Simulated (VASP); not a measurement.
# MnO (Fm-3m) in VASP: settings compared, part 2 of 2

VASP 6.6.1.

## (4) Relaxation of cell and atoms, B3LYP, collinear spin, ferromagnetic start

This run uses another cell than the first one, of 11.00 Å³/atom.

Contents of POSCAR:

```
MnO
1.0
    0.0000000000      2.2239077028      2.2239077028
    2.2239077028      0.0000000000      2.2239077028
    2.2239077028      2.2239077028      0.0000000000
Mn O
1 1
Direct
    0.0000000000      0.0000000000      0.0000000000
    0.5000000000      0.5000000000      0.5000000000
```

Contents of INCAR.step1:

```
  PREC = Accurate
  ENCUT = 600
  EDIFF = 1E-5
  ISMEAR = -1
  SIGMA = 0.05
  LREAL = F
  LASPH = T
  NELM = 150
  ALGO = Normal
  LWAVE = T
  LCHARG = F
  ISPIN = 2
  MAGMOM = 4 0
  LORBIT = 11
  LMAXMIX = 4
  GGA = PE
  NBANDS = 20
  KPAR = 4
```

Contents of INCAR.step2:

```
  PREC = Accurate
  ENCUT = 600
  EDIFF = 1E-6
  ISMEAR = -1
  SIGMA = 0.05
  LREAL = F
  LASPH = T
  NELM = 150
  ALGO = Normal
  ISIF = 3
  LWAVE = F
  LCHARG = F
  ISPIN = 2
  MAGMOM = 4 0
  LORBIT = 11
  LMAXMIX = 4
  GGA = B3
  LHFCALC = T
  AEXX = 0.2
  AGGAX = 0.72
  AGGAC = 0.81
  ALDAC = 0.19
  PRECFOCK = Normal
  IBRION = 2
  NSW = 60
  EDIFFG = -0.01
  ISTART = 1
  KPAR = 4
```

Contents of KPOINTS:

```
Automatic mesh
0
Gamma
  5 5 5
```

The run is started by

```
> cat potpaw_PBE.64/Mn_pv/POTCAR potpaw_PBE.64/O/POTCAR > POTCAR
> cp INCAR.step1 INCAR
> mpirun -np 4 vasp_std > vasp.out
> cp INCAR.step2 INCAR
> mpirun -np 4 vasp_std > vasp.out
```

Wall time 19 min (4 MPI ranks of AMD EPYC 7R13 (Zen 3), shared host); peak memory 0.17 GiB.

The run converged. Its results:

```
Free energy                                           : -22.7268 eV
Relaxed volume                                        : 11.38 Å³/atom
Relaxed cell                                          : a = 3.181 Å, b = 3.181 Å, c = 3.181 Å, α = 60.00°, β = 60.00°, γ = 60.00°
Space group after relaxing (to 0.1 Å)                 : Fm-3m (No. 225)
Energy gained by relaxing                             : 6.3 meV/atom
Ionic steps                                           : 3
Pressure after relaxing                               : 0.0 GPa
Band gap on the k mesh                                : 2.03 eV (least direct gap 4.46 eV)
Net moment                                            : 5.00 μB per cell
Site moments                                          : Mn +4.56; O +0.23 μB
Valence electrons inside the program's atomic spheres : Mn 11.32; O 5.02
```

Step by step:
| step | energy change (eV) | largest force (eV/Å) | pressure (GPa) | volume (Å³) |
| --- | --- | --- | --- | --- |
| 1 | 0.0000 | 0.0000 | 5.48 | 22.00 |
| 2 | -0.0082 | 0.0000 | -3.00 | 23.22 |
| 3 | -0.0127 | 0.0000 | -0.03 | 22.76 |

Final structure:
```cif
data_structure
_symmetry_space_group_name_H-M 'P 1'
_symmetry_Int_Tables_number 1
_cell_length_a 3.1808
_cell_length_b 3.1808
_cell_length_c 3.1808
_cell_angle_alpha 60.000
_cell_angle_beta 60.000
_cell_angle_gamma 60.000
_cell_volume 22.76
loop_
_atom_site_label
_atom_site_type_symbol
_atom_site_fract_x
_atom_site_fract_y
_atom_site_fract_z
_atom_site_occupancy
Mn1 Mn 0.00000 0.00000 0.00000 1
O1 O 0.50000 0.50000 0.50000 1
```

Levels at points of the mesh, in eV from the valence-band top:
Spin up:
| k point | band 9 | band 10 | band 11 | band 12 | band 13 | band 14 | band 15 |
| --- | --- | --- | --- | --- | --- | --- | --- |
| (0.00, 0.00, 0.00) | -3.16 | -3.10 | -3.10 | -3.10 | 2.03 | 17.11 | 18.99 |
Spin down:
```tsv
k point	band 3	band 4	band 5	band 6	band 7	band 8	band 9	band 10	band 11	band 12
(0.00, 0.00, 0.00)	-46.41	-20.00	-2.43	-2.43	-2.43	3.15	4.13	4.13	4.13	4.79
```

Caveat: the k points lie up to 0.48 Å⁻¹ apart in the final cell; the PAW data sets were made with another functional, which shifts forces and pressure a little; an odd mesh through Γ misses points on the zone boundary, where band edges can lie; a cell with one magnetic atom can't hold antiferromagnetic order, which such compounds often take.

## (5) Single point, r2SCAN-based global hybrid with 15 % exact exchange, collinear spin, ferromagnetic start

This run uses another cell than the first one, of 11.00 Å³/atom.

POSCAR is that of step 4.

Contents of INCAR.step1:

```
SYSTEM = MnO
  PREC = Accurate
  ENCUT = 520
  EDIFF = 1E-5
  ISMEAR = -1
  SIGMA = 0.05
  LREAL = .False.
  LASPH = .True.
  NELM = 150
  ALGO = Normal
  ISIF = 2
  LWAVE = .True.
  LCHARG = .False.
  ISPIN = 2
  MAGMOM = 4 0
  LORBIT = 11
  LMAXMIX = 4
  GGA = PE
  NBANDS = 20
  KPAR = 4
```

Contents of INCAR.step2:

```
SYSTEM = MnO
  PREC = Accurate
  ENCUT = 520
  EDIFF = 1E-7
  ISMEAR = -1
  SIGMA = 0.05
  LREAL = .False.
  LASPH = .True.
  NELM = 150
  ALGO = Normal
  ISIF = 2
  LWAVE = .False.
  LCHARG = .False.
  ISPIN = 2
  MAGMOM = 4 0
  LORBIT = 11
  LMAXMIX = 4
  METAGGA = R2SCAN
  LHFCALC = .True.
  AEXX = 0.15
  LMIXTAU = .True.
  PRECFOCK = Normal
  ISTART = 1
  NBANDS = 20
  KPAR = 4
```

Contents of KPOINTS:

```
Automatic mesh
0
Gamma
  6 6 6
  0 0 0
```

Potentials or basis: VASP PAW PBE potentials, release 64 (Mn_pv, O).

The run is started by

```
> cat potpaw_PBE.64/Mn_pv/POTCAR potpaw_PBE.64/O/POTCAR > POTCAR
> cp INCAR.step1 INCAR
> mpirun -np 4 vasp_std > vasp.out
> cp INCAR.step2 INCAR
> mpirun -np 4 vasp_std > vasp.out
```

OUTCAR:

```text
SYSTEM = MnO
   PREC = Accurate
   ENCUT = 520
   EDIFF = 1E-7
   ISMEAR = -1
   LREAL = .False.
   LASPH = .True.
   NELM = 150
   ISIF = 2
   ISPIN = 2
   LORBIT = 11
   METAGGA = R2SCAN
   LHFCALC = .True.
   AEXX = 0.15
   PRECFOCK = Normal
   ISTART = 1

 ion  position               nearest neighbor table
   1  0.000  0.000  0.000-   2 2.22   2 2.22   2 2.22   2 2.22   2 2.22   2 2.22
   2  0.500  0.500  0.500-   1 2.22   1 2.22   1 2.22   1 2.22   1 2.22   1 2.22

  LATTYP: Found a face centered cubic cell.
 ALAT       =     4.4478154056

  Lattice vectors:

 A1 = (   0.0000000000,   2.2239077028,   2.2239077028)
 A2 = (   2.2239077028,   0.0000000000,   2.2239077028)
 A3 = (   2.2239077028,   2.2239077028,   0.0000000000)

Analysis of symmetry for initial positions (statically):
=====================================================================
 Subroutine PRICEL returns:
 Original cell was already a primitive cell.

 Routine SETGRP: Setting up the symmetry group for a
 face centered cubic supercell.

[... 564 lines left out ...]
      5       3.3188      1.00000
      6       3.3188      1.00000
[... 357 lines left out ...]
     19      36.3993      0.00000
     20      37.2015      0.00000

------------------------ aborting loop because EDIFF is reached ----------------------------------------

  FORCE on cell =-STRESS in cart. coord.  units (eV):
  Direction    XX          YY          ZZ          XY          YZ          ZX
  --------------------------------------------------------------------------------------
  -------------------------------------------------------------------------------------
  Total       -0.0596473     -0.0596473     -0.0596473      0.0000000     -0.0000000      0.0000000
  in kB       -4.3443114     -4.3443114     -4.3443114      0.0000000     -0.0000000      0.0000000
  external PRESSURE =      -4.3443114 kB  Pullay stress =       0.0000000 kB

 VOLUME and BASIS-vectors are now :
 -----------------------------------------------------------------------------
  energy-cutoff  :      520.00
  volume of cell :       22.00
      direct lattice vectors                 reciprocal lattice vectors
     0.000000000  2.223907703  2.223907703    -0.224829474  0.224829474  0.224829474
     2.223907703  0.000000000  2.223907703     0.224829474 -0.224829474  0.224829474
     2.223907703  2.223907703  0.000000000     0.224829474  0.224829474 -0.224829474

 POSITION                                       TOTAL-FORCE (eV/Angst)
 -----------------------------------------------------------------------------------
      0.00000      0.00000      0.00000        -0.000000      0.000000     -0.000000
      2.22391      2.22391      2.22391         0.000000     -0.000000      0.000000
 -----------------------------------------------------------------------------------
    total drift:                                0.000000      0.000000      0.000000

  FREE ENERGIE OF THE ION-ELECTRON SYSTEM (eV)
  ---------------------------------------------------
  free  energy   TOTEN  =       -28.8252232162 eV

  energy  without entropy=      -28.8252232025  energy(sigma->0) =      -28.82522321

 total charge

# of ion       s       p       d       tot
------------------------------------------
    1        0.201   6.171   4.954  11.326
    2        1.558   3.492   0.000   5.050
--------------------------------------------------
tot          1.759   9.663   4.954  16.376

 magnetization (x)

# of ion       s       p       d       tot
------------------------------------------
    1        0.024   0.018   4.544   4.586
    2        0.029   0.184   0.000   0.213
--------------------------------------------------
tot          0.052   0.202   4.544   4.799
```

Run time: 46 min. Hardware: 4 MPI ranks of Intel Xeon Platinum 8375C at 2.90GHz (Ice Lake), shared host; peak memory 0.16 GiB.

Results:

* Free energy: -28.8252 eV
* Pressure: -0.4 GPa
* Band gap on the k mesh: 1.45 eV (least direct gap 4.32 eV)
* Net moment: 5.00 μB per cell
* Site moments: Mn +4.59; O +0.21 μB
* Valence electrons inside the program's atomic spheres: Mn 11.33; O 5.05

Levels at points of the mesh, in eV from the valence-band top:
Spin up:
```tsv
k point	band 9	band 10	band 11	band 12	band 13	band 14	band 15	band 16
(0.00, 0.00, 0.00)	-3.54	-3.54	-3.47	-3.47	1.45	16.32	18.75	18.75
(0.50, 0.00, 0.00)	-3.02	-2.38	0.00	0.00	5.61	10.30	14.37	14.37
(0.50, 0.50, 0.00)	-3.07	-2.76	-2.76	-2.68	7.29	10.39	12.46	16.50
```
Spin down:
| k point | band 5 | band 6 | band 7 | band 8 | band 9 | band 10 |
| --- | --- | --- | --- | --- | --- | --- |
| (0.00, 0.00, 0.00) | -2.87 | -2.87 | -2.87 | 3.18 | 4.23 | 4.23 |
| (0.50, 0.00, 0.00) | -7.17 | -4.33 | -4.33 | 5.56 | 5.80 | 5.80 |
| (0.50, 0.50, 0.00) | -6.26 | -3.98 | -3.98 | 2.18 | 5.73 | 5.88 |

Caveat: the PAW data sets were made with another functional, which shifts forces and pressure a little; a cell with one magnetic atom can't hold antiferromagnetic order, which such compounds often take.

## (6) Summary

```tsv
task	level	cell	k mesh	cutoff (eV)	share of exact exchange	gap on the mesh (eV)	pressure (GPa)	moment (μB)
single point	HF	a = 3.207 Å, angles 60.0°, 2 atoms	5 × 5 × 5	520	1	10.93	-1.3	5.00
single point	HF	a = 3.145 Å, angles 60.0°, 2 atoms	6 × 6 × 6	520	1	11.02	9.0	5.00
relaxation of cell and atoms	B3LYP	relaxed from a = 3.145 Å, angles 60.0°, 2 atoms	5 × 5 × 5	600	0.2	2.03	0.0	5.00
single point	r2SCAN-based global hybrid with 15 % exact exchange	a = 3.145 Å, angles 60.0°, 2 atoms	6 × 6 × 6	520	0.15	1.45	-0.4	5.00
```

Alike in all rows: potentials or basis VASP PAW PBE potentials, release 64 (Mn_pv, O); spin collinear, ferromagnetic start; smearing fermi-dirac 0.05 eV.

Caveats: some runs use coarse meshes; the PAW data sets were made with another functional, which shifts forces and pressure a little; a cell with one magnetic atom can't hold antiferromagnetic order, which such compounds often take; an odd mesh through Γ misses points on the zone boundary, where band edges can lie (at least some runs); the cell stands under pressure (at least some runs).

Total energies depend on the potentials used, so only differences within one code and one set of settings carry meaning.
